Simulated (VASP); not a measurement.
# H13O6F in VASP: further runs

Runs on H13O6F. Level: r2SCAN+D3(BJ). Tasks: single point.

All numbers are computed with VASP 6.6.1; they aren't measurements. Logs are shortened: lines on timing, memory, paths and dates and some standing lists are left out, and cuts for length are marked.

### Step 1. The cell of the first run

The cell holds a disordered packing, 20 atoms: a = 6.175 Å, b = 6.175 Å, c = 6.175 Å, α = 90.00°, β = 90.00°, γ = 90.00°.

### Step 2. Single point, r2SCAN+D3(BJ)

POSCAR reads:

```
H13O6F
1.0
    6.1745050000      0.0000000000      0.0000000000
    0.0000000000      6.1745050000      0.0000000000
    0.0000000000      0.0000000000      6.1745050000
O H F
6 13 1
Direct
    0.2249087174      1.0411360911      0.5767911760
    0.4682156707      0.3408856256      0.8159844392
    0.4336865870      0.0312089795      0.1765485654
    0.6182034025      0.5184869070      0.2923473218
    0.8176849804      0.5721268345      0.9070362725
    0.2687826797      0.6980802510      0.9045907324
    0.0864036874      1.1075867620      0.6161465575
    0.2416064122      1.0797140823      0.4218151900
    0.4056681467      0.2444568431      0.7058055666
    0.4836986933      0.2447159732      0.9478168695
    0.5800788889      0.0060085788      0.1952383227
    0.3742648196     -0.0975462810      0.0941937856
    0.6782567995      0.5392173138      0.1440763268
    0.4653328485      0.5387638361      0.2512913991
    0.9672840171      0.5611461971      0.9284468957
    0.7598989717      0.4575427504      0.8201791075
    0.2960561211      0.5353465581      0.8808317428
    0.2912136277      0.7745398214      0.7728554759
    0.7143892506      0.2920881917      0.3706208028
    0.8232076903      0.1753015019      0.3874318670
```

INCAR.step1 reads:

```
PREC = Accurate
ENCUT = 520
ISMEAR = -1
SIGMA = 0.02
LREAL = Auto
LASPH = T
NELM = 100
NBANDS = 44
GGA = PE
ALGO = Normal
EDIFF = 1E-4
LWAVE = T
LCHARG = F
```

INCAR.step2 reads:

```
PREC = Accurate
ENCUT = 520
EDIFF = 1E-6
ISMEAR = -1
SIGMA = 0.02
LREAL = Auto
LASPH = T
NELM = 100
ALGO = Normal
ISIF = 2
LWAVE = F
LCHARG = T
METAGGA = R2SCAN
LMIXTAU = T
IVDW = 12
VDW_S6 = 1.0
VDW_S8 = 0.78981345
VDW_A1 = 0.49484001
VDW_A2 = 5.73083694
LELF = T
LVHAR = T
NBANDS = 44
ISTART = 1
```

KPOINTS reads:

```
Automatic mesh
0
Gamma
  1 1 1
```

Potentials or basis: VASP PAW PBE potentials, release 64 (O, H, F).

Started as:

```console
$ cat potpaw_PBE.64/O/POTCAR potpaw_PBE.64/H/POTCAR potpaw_PBE.64/F/POTCAR > POTCAR
$ cp INCAR.step1 INCAR
$ mpirun -np 1 vasp_gam > vasp.out
$ cp INCAR.step2 INCAR
$ mpirun -np 1 vasp_gam > vasp.out
```

OUTCAR:

```text
PREC = Accurate
   ENCUT = 520
   EDIFF = 1E-6
   ISMEAR = -1
   LREAL = Auto
   LASPH = T
   NELM = 100
   ISIF = 2
   METAGGA = R2SCAN
   IVDW = 12
   ISTART = 1
 IVDW          = 12

 ion  position               nearest neighbor table
   1  0.225  0.041  0.577-   7 0.98   8 0.99
   2  0.468  0.341  0.816-   9 0.98  10 1.01
   3  0.434  0.031  0.177-  11 0.92  12 1.01
   4  0.618  0.518  0.292-  14 0.99  13 1.00
   5  0.818  0.572  0.907-  15 0.94  16 0.96
   6  0.269  0.698  0.905-  18 0.95  17 1.03
   7  0.086  0.108  0.616-   1 0.98
   8  0.242  0.080  0.422-   1 0.99
   9  0.406  0.244  0.706-   2 0.98
  10  0.484  0.245  0.948-   2 1.01
  11  0.580  0.006  0.195-   3 0.92
  12  0.374  0.902  0.094-   3 1.01
  13  0.678  0.539  0.144-   4 1.00
  14  0.465  0.539  0.251-   4 0.99
  15  0.967  0.561  0.928-   5 0.94
  16  0.760  0.458  0.820-   5 0.96
  17  0.296  0.535  0.881-   6 1.03
  18  0.291  0.775  0.773-   6 0.95
  19  0.714  0.292  0.371-  20 0.99
  20  0.823  0.175  0.387-  19 0.99

  LATTYP: Found a simple cubic cell.
 ALAT       =     6.1745050000

  Lattice vectors:

 A1 = (   6.1745050000,   0.0000000000,   0.0000000000)
 A2 = (   0.0000000000,   6.1745050000,   0.0000000000)
 A3 = (   0.0000000000,   0.0000000000,   6.1745050000)

Analysis of symmetry for initial positions (statically):
=====================================================================
 Subroutine PRICEL returns:
 Original cell was already a primitive cell.

 Routine SETGRP: Setting up the symmetry group for a
 simple cubic supercell.

 Subroutine GETGRP returns: Found  1 space group operations
 (whereof  1 operations were pure point group operations)
 out of a pool of 48 trial point group operations.

The static configuration has the point symmetry C_1 .

Analysis of symmetry for dynamics (positions and initial velocities):
=====================================================================
 Subroutine PRICEL returns:
 Original cell was already a primitive cell.

 Routine SETGRP: Setting up the symmetry group for a
 simple cubic supercell.

 Subroutine GETGRP returns: Found  1 space group operations
 (whereof  1 operations were pure point group operations)
 out of a pool of 48 trial point group operations.

The dynamic configuration has the point symmetry C_1 .

 Subroutine INISYM returns: Found  1 space group operations
 (whereof  1 operations are pure point group operations),
 and found     1 'primitive' translations

----------------------------------------------------------------------------------------

                                     Primitive cell

  volume of cell :     235.4000

  direct lattice vectors                    reciprocal lattice vectors
     6.174505000  0.000000000  0.000000000     0.161956303  0.000000000  0.000000000
     0.000000000  6.174505000  0.000000000     0.000000000  0.161956303  0.000000000
     0.000000000  0.000000000  6.174505000     0.000000000  0.000000000  0.161956303

  length of vectors
     6.174505000  6.174505000  6.174505000     0.161956303  0.161956303  0.161956303

  position of ions in fractional coordinates (direct lattice)
     0.224908717  0.041136091  0.576791176
     0.468215671  0.340885626  0.815984439
     0.433686587  0.031208980  0.176548565
     0.618203403  0.518486907  0.292347322
     0.817684980  0.572126834  0.907036273
     0.268782680  0.698080251  0.904590732
[... 12 lines left out ...]
     0.714389251  0.292088192  0.370620803
     0.823207690  0.175301502  0.387431867

  ion indices of the primitive-cell ions
   primitive index   ion index
                 1           1
                 2           2
                 3           3
                 4           4
                 5           5
                 6           6
[... 12 lines left out ...]
                19          19
                20          20

----------------------------------------------------------------------------------------

 KPOINTS: Automatic mesh

Automatic generation of k-mesh.
 Grid dimensions read from file:
[... 45 lines left out ...]
   TEBEG  =    0.0;   TEEND  =   0.0 temperature during run
   PSTRESS=    0.0 pullay stress
   NELECT =      56.0000    total number of electrons
   NUPDOWN=      -1.0000    fix difference up-down
   EMIN   =  10.00;   EMAX   =-10.00  energy-range for DOS
   EFERMI =   0.00;   METHOD = LEGACY
   ISMEAR =    -1;   SIGMA  =   0.02  broadening in eV -4-tet -1-fermi 0-gaus
   EFERMI_NEDOS =   21; number of points for ismear=-14 and -15
   IALGO  =     38    algorithm
   IMIX   =      4    mixing-type and parameters
     AMIX     =   0.40;   BMIX     =  1.00
     AMIX_MAG =   1.60;   BMIX_MAG =  1.00
  volume/ion in A,a.u.               =      11.77        79.43
  Fermi-wavevector in a.u.,A,eV,Ry     =   1.014383  1.916906 14.000030  1.028973
  Thomas-Fermi vector in A             =   2.147607
   LORBIT       =      0    0 simple, 1 ext, 2 COOP (PROOUT), +10 PAW based schemes
   METAGGA = R2SCAN    functional components
   LHFCALC =     F    Hartree Fock is set to
   AEXX    =    0.0000 exact exchange contribution
   IVDW    =    12    specifies the selected vdW correction
   LEPSILON=     F    determine dielectric tensor
   LRPA    =     F    only Hartree local field effects (RPA)
 non-spin polarized calculation
  energy-cutoff  :      520.00
  volume of cell :      235.40
 maximum number of plane-waves:      3178
 NGX is ok and might be reduce to    48

 number of electron      56.0000024 magnetization

 Free energy of the ion-electron system (eV)
  ---------------------------------------------------
  ext. energy  EPLUGINS =         0.00000000
  ---------------------------------------------------
  free energy    TOTEN  =      -103.96271552 eV

  energy without entropy =     -103.96271552  energy(sigma->0) =     -103.96271552

 E-fermi :  -4.2251     XC(G=0):  -6.3237

 val. band max:       -4.7745062097   @ k =   0.0000   0.0000   0.0000
 cond. band min:       0.7256884526   @ k =   0.0000   0.0000   0.0000
 fundamental gap:      5.5001946623
 Fermi energy:        -4.2250958201

 k-point     1 :       0.0000    0.0000    0.0000
  band No.  band energies     occupation
      1     -28.0098      2.00000
      2     -24.6269      2.00000
      3     -24.3549      2.00000
      4     -24.1770      2.00000
      5     -23.9981      2.00000
      6     -23.8819      2.00000
[... 32 lines left out ...]
     39       7.5570      0.00000
     40       7.7523      0.00000
 [bands above 40 left out]

------------------------ aborting loop because EDIFF is reached ----------------------------------------

 Edisp (eV)   -0.27489

 E8    (eV) :    -0.0390

  FORCE on cell =-STRESS in cart. coord.  units (eV):
  Direction    XX          YY          ZZ          XY          YZ          ZX
  --------------------------------------------------------------------------------------
  -------------------------------------------------------------------------------------
  Total       2.61724    -3.80122    -2.55847     0.00827     0.89311    -0.51040
  in kB      17.81345   -25.87185   -17.41343     0.05627     6.07870    -3.47391
  external pressure =       -8.49 kB  Pullay stress =        0.00 kB

 VOLUME and BASIS-vectors are now :
 -----------------------------------------------------------------------------
  energy-cutoff  :      520.00
  volume of cell :      235.40
      direct lattice vectors                 reciprocal lattice vectors
     6.174505000  0.000000000  0.000000000     0.161956303  0.000000000  0.000000000
     0.000000000  6.174505000  0.000000000     0.000000000  0.161956303  0.000000000
     0.000000000  0.000000000  6.174505000     0.000000000  0.000000000  0.161956303

 POSITION                                       TOTAL-FORCE (eV/Angst)
 -----------------------------------------------------------------------------------
      1.38870      0.25400      3.56140        -0.413054      0.941342     -0.428628
      2.89100      2.10480      5.03830         0.088237     -1.275544      0.999618
      2.67780      0.19270      1.09010        -2.984439     -0.348802     -1.429269
      3.81710      3.20140      1.80510        -1.225551     -0.101334     -0.902849
      5.04880      3.53260      5.60050        -1.528491      0.578871      0.554773
      1.65960      4.31030      5.58540        -0.489249     -1.576526      1.420834
[... 12 lines left out ...]
      4.41100      1.80350      2.28840         0.638011      0.041455     -0.191414
      5.08290      1.08240      2.39220        -0.672036      0.441056      0.052870
 -----------------------------------------------------------------------------------
    total drift:                                0.001445     -0.000122     -0.012488

  FREE ENERGIE OF THE ION-ELECTRON SYSTEM (eV)
  ---------------------------------------------------
  free  energy   TOTEN  =      -104.2376036289 eV

  energy  without entropy=     -104.2376036289  energy(sigma->0) =     -104.23760363
```

Run time: 2.1 min. Hardware: 1 thread of Intel Xeon Platinum 8375C at 2.90GHz (Ice Lake), shared host; peak memory 0.33 GiB.

Results:

| Item | Value |
| --- | --- |
| Free energy | -104.2376 eV |
| Pressure | -0.8 GPa |
| Largest force | 3.327 eV/Å |
| Dispersion energy per atom | -0.014 eV |

Forces in eV/Å, atoms in the order of the input:
```
O   -0.413  0.941 -0.429
O    0.088 -1.276  1.000
O   -2.984 -0.349 -1.429
O   -1.226 -0.101 -0.903
O   -1.528  0.579  0.555
O   -0.489 -1.577  1.421
H    0.326 -0.485 -0.234
H    0.238 -0.591  0.690
H   -0.065 -0.225  0.156
H   -0.378  0.516 -1.075
H    2.504 -0.567  0.619
H    0.463  0.866  0.468
H    0.888  0.059  0.157
H    0.487 -0.193  0.853
H    1.628  0.079 -0.073
H   -0.203 -0.357 -0.375
H    0.667  1.886 -0.253
H    0.029  0.311 -1.009
H    0.638  0.041 -0.191
F   -0.672  0.441  0.053
```

Levels at points of the mesh, in eV from the Fermi level:
| k point | band 26 | band 27 | band 28 | band 29 | band 30 | band 31 |
| --- | --- | --- | --- | --- | --- | --- |
| (0.00, 0.00, 0.00) | -1.07 | -0.82 | -0.55 | 4.95 | 7.97 | 8.89 |

Caveat: the k points lie up to 1.02 Å⁻¹ apart, too coarse for converged energies, forces and pressures; the PAW data sets were made with another functional, which shifts forces and pressure a little.

### Step 3. Single point, r2SCAN+D3(BJ)

POSCAR reads:

```
H13O6F
1.0
    6.1745050000      0.0000000000      0.0000000000
    0.0000000000      6.1745050000      0.0000000000
    0.0000000000      0.0000000000      6.1745050000
O H F
6 13 1
Direct
    0.2468052095      1.0566515049      0.5793986724
    0.4905980317      0.3509755033      0.8194179129
    0.4447158112      0.0392096209      0.1890030051
    0.5934888708      0.5142436519      0.3079761050
    0.8371035411      0.5732767242      0.9019508446
    0.2746454979      0.6995540533      0.9199765811
    0.0975624767      1.0819976662      0.6084050462
    0.2544171557      1.0471284743      0.4242931215
    0.4010847833      0.2621262757      0.7276372762
    0.4970600882      0.2687178972      0.9485456729
    0.5999509272      0.0108510723      0.2481494468
    0.4054090166     -0.0568304666      0.0781763073
    0.6792933199      0.5465053474      0.1723215059
    0.4501089561      0.5730175941      0.2714225675
    0.9984606053      0.6091176540      0.8840708688
    0.7936992520      0.4387882106      0.8125347700
    0.3870269763      0.6024774456      0.9032626907
    0.2533968310      0.7710415653      0.7859415451
    0.7459221427      0.2983720962      0.3694061305
    0.8315970268      0.1788645406      0.3755604700
```

INCAR.step1 reads:

```
PREC = Accurate ; ENCUT = 520
ISMEAR = -1 ; SIGMA = 0.02
LREAL = Auto ; LASPH = T
NELM = 60 ; NBANDS = 44
GGA = PE ; ALGO = Normal
EDIFF = 1E-4 ; LWAVE = T
LCHARG = F
```

INCAR.step2 reads:

```
PREC = Accurate ; ENCUT = 520
EDIFF = 1E-6 ; ISMEAR = -1
SIGMA = 0.02 ; LREAL = Auto
LASPH = T ; NELM = 60
ALGO = Normal ; ISIF = 2
LWAVE = F ; LCHARG = F
METAGGA = R2SCAN ; LMIXTAU = T
IVDW = 12 ; VDW_S6 = 1.0
VDW_S8 = 0.78981345 ; VDW_A1 = 0.49484001
VDW_A2 = 5.73083694 ; NBANDS = 44
ISTART = 1
```

KPOINTS reads:

```
regular mesh
0
Gamma
  1 1 1
```

Potentials or basis: VASP PAW PBE potentials, release 64 (O, H, F).

Started as:

```console
$ cat potpaw_PBE.64/O/POTCAR potpaw_PBE.64/H/POTCAR potpaw_PBE.64/F/POTCAR > POTCAR
$ cp INCAR.step1 INCAR
$ mpirun -np 1 vasp_gam > vasp.out
$ cp INCAR.step2 INCAR
$ mpirun -np 1 vasp_gam > vasp.out
```

Run time: 2 min. Hardware: 1 thread of Intel Xeon Platinum 8375C at 2.90GHz (Ice Lake), shared host; peak memory 0.32 GiB.

It converged, with:

* Free energy: -103.8562 eV
* Pressure: 0.2 GPa
* Largest force: 3.650 eV/Å
* Dispersion energy per atom: -0.014 eV

Forces in eV/Å, atoms in the order of the input:
```
O    0.125 -0.232  0.907
O    0.414  0.434 -0.616
O    2.597  1.223  2.146
O    0.308  0.763 -1.607
O    1.283 -1.341 -1.090
O   -2.426  2.223  1.579
H   -0.810  0.206  0.126
H    0.610  0.012 -0.806
H   -0.370 -0.372 -0.764
H    0.096 -0.768  1.412
H   -2.589  0.274 -1.219
H   -0.177 -1.698 -1.202
H   -0.334 -0.130  0.804
H    0.614 -0.510  0.482
H   -2.000 -0.881  0.464
H    0.629  2.274  1.285
H    2.051 -2.325 -0.890
H    0.256  0.787 -1.138
H   -1.930  2.338 -0.120
F    1.652 -2.276  0.249
```

Stress tensor (GPa, compression positive):
```
-1.63 -1.87 -0.41
-1.87  1.89  0.20
-0.41  0.20  0.36
```

Levels at points of the mesh, in eV from the Fermi level:
| k point | band 26 | band 27 | band 28 | band 29 | band 30 | band 31 |
| --- | --- | --- | --- | --- | --- | --- |
| (0.00, 0.00, 0.00) | -1.18 | -0.99 | -0.51 | 4.71 | 7.72 | 8.51 |

Caveat: the k points lie up to 1.02 Å⁻¹ apart, too coarse for converged energies, forces and pressures; the PAW data sets were made with another functional, which shifts forces and pressure a little.

### Step 4. Single point, r2SCAN+D3(BJ)

POSCAR reads:

```
H13O6F
1.0
    6.1745050000      0.0000000000      0.0000000000
    0.0000000000      6.1745050000      0.0000000000
    0.0000000000      0.0000000000      6.1745050000
O H F
6 13 1
Direct
    0.2484733594      1.0628544312      0.5871887706
    0.5084456163      0.3432663833      0.8310949623
    0.4555830791      0.0521823207      0.1951573446
    0.5938127834      0.5117981118      0.3190377204
    0.8487967861      0.5777467182      0.8957317226
    0.2761678871      0.7060970879      0.9356863425
    0.1102274595      1.0536553133      0.5020807336
    0.3511536552      1.0672434470      0.4605713332
    0.4261718146      0.2499957486      0.7323502046
    0.5043481218      0.2813666845      0.9772443297
    0.6000966879      0.0330228901      0.2680538764
    0.4314030032     -0.0905011819      0.1136123463
    0.6769773447      0.5714790092      0.2016517923
    0.4407640774      0.5047854039      0.3008014408
    0.9925492003      0.5598505467      0.8892048836
    0.7701670012      0.4773985931      0.8063642349
    0.3433959483      0.5787184560      0.8573480789
    0.2884603705      0.8324068083      0.8355973475
    0.7302771639      0.3363670448      0.3753985137
    0.8290705085      0.1995949473      0.3662317870
```

INCAR.step1 reads:

```
ALGO     = Normal         # electronic algorithm
EDIFF    = 1E-4           # SCF threshold, eV
ENCUT    = 520            # plane-wave cutoff, eV
GGA      = PE             # functional
ISMEAR   = -1             # smearing method
LASPH    = True           # aspherical terms in the spheres
LCHARG   = False          # write CHGCAR
LREAL    = Auto         
LWAVE    = True           # write WAVECAR
NBANDS   = 44             # bands
NELM     = 80             # most SCF steps
PREC     = Accurate       # precision mode
SIGMA    = 0.02           # smearing width, eV
```

INCAR.step2 reads:

```
ALGO     = Normal         # electronic algorithm
EDIFF    = 1E-6           # SCF threshold, eV
ENCUT    = 520            # plane-wave cutoff, eV
ISIF     = 2              # what is computed and relaxed
ISMEAR   = -1             # smearing method
ISTART   = 1            
IVDW     = 12             # dispersion correction
LASPH    = True           # aspherical terms in the spheres
LCHARG   = False          # write CHGCAR
LMIXTAU  = True         
LREAL    = Auto         
LWAVE    = False          # write WAVECAR
METAGGA  = R2SCAN         # meta-GGA
NBANDS   = 44             # bands
NELM     = 80             # most SCF steps
PREC     = Accurate       # precision mode
SIGMA    = 0.02           # smearing width, eV
VDW_A1   = 0.49484001   
VDW_A2   = 5.73083694   
VDW_S6   = 1.0          
VDW_S8   = 0.78981345
```

KPOINTS reads:

```
k-points
0
Gamma
  1 1 1
```

Started as:

```console
$ cat potpaw_PBE.64/O/POTCAR potpaw_PBE.64/H/POTCAR potpaw_PBE.64/F/POTCAR > POTCAR
$ cp INCAR.step1 INCAR
$ mpirun -np 1 vasp_gam > vasp.out
$ cp INCAR.step2 INCAR
$ mpirun -np 1 vasp_gam > vasp.out
```

Wall time 98 s (1 thread of Intel Xeon Platinum 8375C at 2.90GHz (Ice Lake), shared host); peak memory 0.32 GiB.

The run converged. Its results:

| Item | Value |
| --- | --- |
| Free energy | -103.9986 eV |
| Pressure | -1.5 GPa |
| Largest force | 4.667 eV/Å |
| Dispersion energy per atom | -0.014 eV |

Forces on the atoms (eV/Å):
```
O   -0.363 -0.099 -1.735
O   -0.352  0.064 -0.255
O    1.166 -1.911 -0.222
O    1.101 -0.246  1.390
O   -4.485  0.989  0.828
O    0.781  0.315 -1.022
H    0.901  0.343  1.186
H   -0.708 -0.326  0.627
H   -0.139 -0.082  0.603
H   -0.123 -0.440 -0.549
H   -0.890  0.426 -0.890
H   -0.070  1.465  0.882
H   -0.247  0.293 -1.103
H   -0.386  0.155 -0.595
H    4.407 -0.388 -0.263
H   -0.090 -0.301  0.031
H    0.035  0.974  0.745
H   -0.392 -1.009  0.304
H    0.424 -1.039 -0.414
F   -0.569  0.818  0.452
```

Stress tensor (GPa, compression positive):
```
 1.12  0.54 -0.42
 0.54 -2.64 -0.22
-0.42 -0.22 -2.87
```

Levels at points of the mesh, in eV from the Fermi level:
| k point | band 25 | band 26 | band 27 | band 28 | band 29 | band 30 | band 31 | band 32 |
| --- | --- | --- | --- | --- | --- | --- | --- | --- |
| (0.00, 0.00, 0.00) | -1.54 | -1.24 | -1.15 | -0.53 | 4.58 | 7.83 | 8.59 | 8.77 |

Caveat: the k points lie up to 1.02 Å⁻¹ apart, too coarse for converged energies, forces and pressures; the PAW data sets were made with another functional, which shifts forces and pressure a little.

### Step 5. The runs side by side

| cell | pressure (GPa) | largest force (eV/Å) |
| --- | --- | --- |
| as given, atomic positions A | -0.8 | 3.33 |
| as given, atomic positions B | 0.2 | 3.65 |
| as given, atomic positions C | -1.5 | 4.67 |

Alike in all rows: task single point; level r2SCAN+D3(BJ); potentials or basis VASP PAW PBE potentials, release 64 (O, H, F); no spin polarisation; k mesh 1 × 1 × 1; cutoff (eV) 520; smearing fermi-dirac 0.02 eV.

Caveats: all runs use coarse meshes; the PAW data sets were made with another functional, which shifts forces and pressure a little.

Absolute energies hang on the potentials; compare differences alone.
